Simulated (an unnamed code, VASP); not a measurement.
**One calculation of Si4C, two programs**

The input INCAR:

```
PREC = Accurate
ENCUT = 600
EDIFF = 1E-6
ISMEAR = 0
SIGMA = 0.1
LREAL = False
LASPH = True
NELM = 60
ALGO = Normal
ISIF = 3
LWAVE = False
LCHARG = False
GGA = PE
IBRION = 2
NSW = 90
EDIFFG = -0.04
```

KPOINTS

```
Automatic mesh
0
Gamma
  4 4 4
```

File POSCAR:

```
Si4C
1.0
    4.7376720895      0.0000000000      0.0000000000
    0.0959593554      4.8059786501      0.0000000000
    0.4297452747      1.1076638790      6.0885620412
Si C
8 2
Direct
    0.4348855460      0.5310085523      0.8413351327
    0.4327824999      0.4681340716      0.2290877176
    0.1076375030      0.0759601198      0.6784502215
    0.1784570153      0.9419804504      0.2171399650
    0.9430779187      0.5441152376      0.0175249698
    0.8426764253      0.5103862301      0.6113223840
    0.5741637329      0.0139246408      0.9379998840
    0.5896806151      0.0985483908      0.5135543722
    0.9361114874      0.8830555718      0.4793888455
    0.9605272564      0.9328867348      0.9741965078
```

Input for the unnamed code:

```yaml
crystal:
  lattice:
    - [4.7376720895, 0.0, 0.0]
    - [0.0959593554, 4.8059786501, 0.0]
    - [0.4297452747, 1.107663879, 6.0885620412]
  atoms:
    - { symbol: Si, position: [0.434885546, 0.5310085523, 0.8413351327] }
    - { symbol: Si, position: [0.4327824999, 0.4681340716, 0.2290877176] }
    - { symbol: Si, position: [0.107637503, 0.0759601198, 0.6784502215] }
    - { symbol: Si, position: [0.1784570153, 0.9419804504, 0.217139965] }
    - { symbol: Si, position: [0.9430779187, 0.5441152376, 0.0175249698] }
    - { symbol: Si, position: [0.8426764253, 0.5103862301, 0.611322384] }
    - { symbol: Si, position: [0.5741637329, 0.0139246408, 0.937999884] }
    - { symbol: Si, position: [0.5896806151, 0.0985483908, 0.5135543722] }
    - { symbol: C, position: [0.9361114874, 0.8830555718, 0.4793888455] }
    - { symbol: C, position: [0.9605272564, 0.9328867348, 0.9741965078] }
basis:
  ecutwfc: 420
kpoints:
  mp_grid: { grid: [4, 4, 4] }
hamiltonian:
  xc: pbe
scf:
  occupations: { method: gaussian, width: 0.1 }
  lower_state_search: "off"
output:
  forces: true
  stress: true
  eigenvalues: true
relax:
  adjacent_minimum: "off"
  f_tol: 0.04
  max_steps: 70
  cell: { stress_tol: 0.4 }
```

Change from the starting cell: the structure that the rattled cell fell into.

Alike in both runs: task relaxation of cell and atoms; functional PBE; k mesh 4 × 4 × 4; occupations gaussian, width 0.1 eV; no spin polarisation.

```csv
,VASP,unnamed code
version,VASP 6.6.1,unnamed code
potentials or method,"VASP PAW PBE potentials, release 64 (Si, C), cutoff 600 eV","scalar-relativistic, plane waves, PAW"
valence electrons in the cell,40,40
```

The unnamed code gave:

- gap on the k mesh at the Fermi level, each at its own relaxed structure (eV): none
- relaxed volume (Å³/atom): 16.27
- relaxed length of the cell vector where the two differ most in proportion (Å): 6.733

**Question.** Estimate VASP's values.

**Answer.** gap on the k mesh at the Fermi level, each at its own relaxed structure (eV): none; relaxed volume (Å³/atom): 16.10; relaxed length of the cell vector where the two differ most in proportion (Å): 6.568.

A gap of «none» marks a metal or a gap that the smearing closes.

Noted on VASP's run: the volume moved by over 15 %.

Time and hardware:

|  | unnamed code | VASP |
| --- | --- | --- |
| wall time | 11 min | not given |
| run on | 1 thread | 1 core |
| processor | AMD EPYC (Zen 3) | Intel Xeon 6975P-C (Granite Rapids) |
| launch command | `dft run input.yaml --threads 1 --pin off --max-ram 2560MiB --backend cpu --events-out ev --progress --plain --runs-dir out` | `mpirun -np 1 vasp_std > vasp.out` |

Each run was timed once on a host shared with other jobs, which can slow it. The unnamed code's time covers its whole relaxation, of 26 steps. The unnamed code was a development build. These times show the scale of the cost.
